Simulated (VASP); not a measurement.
The system is BN.

```
CELL_PARAMETERS angstrom
2.49134 0.00000 0.00000
-1.24567 2.15756 0.00000
0.00000 0.00000 4.00106
ATOMIC_POSITIONS crystal
B 0.00000 0.00000 0.00000
B 0.00000 0.00000 0.50000
N 0.33333 0.66667 0.25000
N 0.66667 0.33333 0.75000
```

Program: VASP 6.6.1. Alike in all runs: task single point; no spin polarisation; cell as given; smearing gaussian 0.01 eV.

Question: Order these runs on this cell by their pressure, lowest first.
A. level r2SCAN; potentials or basis VASP PAW PBE potentials, release 64 (B, N); k mesh 6 × 6 × 4; cutoff (eV) 660
B. level PBE; potentials or basis VASP PAW PBE potentials, release 64 (B, N); k mesh 9 × 9 × 4; cutoff (eV) 600
C. level PBEsol; potentials or basis VASP PAW PBE potentials, release 64 (B, N); k mesh 6 × 6 × 2; cutoff (eV) 600
D. level LDA; potentials or basis VASP PAW LDA potentials, release 64 (B, N); k mesh 6 × 6 × 2; cutoff (eV) 600

Answer: D (-9.2 GPa), C (-1.8 GPa), A (0.4 GPa), B (4.3 GPa).

Caveats: some runs use coarse meshes; the PAW data sets were made with another functional, which shifts forces and pressure a little (some runs).

Wall time of the runs with 4 atoms in the input: LDA single point, 7.6 s; PBEsol single point, 11 s; PBE single point, 17 s; r2SCAN single point, 52 s. They ran on one MPI rank of Intel Xeon 8259CL. Launch command: `mpirun -np 1 vasp_std > vasp.out`. Each time covers all that its run computed. The hosts were shared, so the times are rough.
